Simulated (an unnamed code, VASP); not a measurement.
Nb2SnSe in VASP and in the unnamed code

```
Nb Sn Se
1.0
     1.88923    1.09075    6.67959
    -1.88923    1.09075    6.67959
     0.00000   -2.18149    6.67959
Nb Sn Se
2 1 1
Cartesian
  0.0000 0.0000 15.4273
  0.0000 0.0000 4.6114
  0.0000 0.0000 0.0000
  0.0000 0.0000 10.0194
```

Change from the starting cell: species swapped into the KBiS2 type (R-3m, No. 166).

Alike in both runs: functional PBE; k mesh 4 × 4 × 4; occupations gaussian, width 0.15 eV; no spin polarisation.

The unnamed code relaxed the structure, and its values are those at the end. VASP's run is a single point on that final structure, the one shown.

```csv
,VASP,unnamed code
version,VASP 6.6.1,unnamed code
potentials or method,"VASP PAW PBE potentials, release 64 (Nb_sv, Sn_d, Se)","scalar-relativistic, plane waves, PAW"
plane-wave cutoff (eV),500,420
valence electrons in the cell,46,56
```

The unnamed code gave:

| Property | Result |
| --- | --- |
| gap on the k mesh at the Fermi level (eV) | none |
| pressure (GPa) | 0.1 |
| rms of the force components (eV/Å) | 0.017 |

**Question.** Which values does VASP return?

**Answer.** gap on the k mesh at the Fermi level (eV): none; pressure (GPa): 0.0; rms of the force components (eV/Å): 0.017.

A gap of «none» marks a metal or a gap that the smearing closes. With one functional, cell and mesh, what is left measures potentials, basis and numerics. VASP's potentials hold 46 valence electrons a cell and the unnamed code's 56, so a difference there can come from the potentials and not from the codes.

The k mesh is coarse, so the values compare programs but aren't converged.

How long it took:

|  | VASP | unnamed code |
| --- | --- | --- |
| wall time | not given | 38 s |
| run on | 1 core | 1 thread |
| processor | Intel Xeon 8259CL | Intel Xeon at 2.5 GHz (Skylake/Cascade Lake) |
| launch command | `mpirun -np 1 vasp_std > vasp.out` | `dft run input.yaml --threads 1 --pin off --max-ram 2560MiB --backend cpu --events-out ev --progress --plain --runs-dir out` |

Each run was timed once on a host shared with other jobs, which can slow it. The unnamed code's time covers its whole relaxation, of 8 steps. The unnamed code was a development build.
